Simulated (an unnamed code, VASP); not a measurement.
**P: VASP beside the unnamed code**

```
CELL_PARAMETERS angstrom
3.28437 0.00000 0.00000
0.00000 34.87475 0.00000
0.00000 0.00000 4.43691
ATOMIC_POSITIONS crystal
P 0.92249 0.96239 0.58262
P 0.00000 0.03031 0.41738
P 0.50000 0.03031 0.08262
P 0.50000 0.96969 0.91738
```

Alike in both runs: task single point; functional PBEsol; k mesh 8 × 1 × 6; occupations gaussian, width 0.05 eV; no spin polarisation.

```csv
,VASP,unnamed code
version,VASP 6.6.1,unnamed code
potentials or method,"VASP PAW PBE potentials, release 64 (P)","scalar-relativistic, plane waves, PAW"
plane-wave cutoff (eV),520,420
valence electrons in the cell,20,20
```

VASP gave:

* gap on the k mesh at the Fermi level (eV): 0.32
* least direct gap on the mesh (eV): 0.37
* rms of the force components (eV/Å): 1.158

Problem. What did the unnamed code give for the same quantities?

Solution. gap on the k mesh at the Fermi level (eV): 0.31; least direct gap on the mesh (eV): 0.37; rms of the force components (eV/Å): 1.160.

VASP's potentials were made for PBE, not for PBEsol. Atom by atom the forces differ by 0.015 eV/Å (rms over components).

How long it took:

|  | VASP | unnamed code |
| --- | --- | --- |
| wall time | not given | 17 s |
| run on | 1 core | 1 thread |
| processor | AMD EPYC 9R45 (Zen 5) | Intel Xeon Platinum 8488C (Sapphire Rapids) |
| launch command | `mpirun -np 1 vasp_std > vasp.out` | `dft run input.yaml --threads 1 --pin off --max-ram 2560MiB --backend cpu --events-out ev --progress --plain --runs-dir out` |

Each run was timed once on a shared host, so it is rough. A time includes anything else that the run computed. The unnamed code was a development build. These times show the scale of the cost.
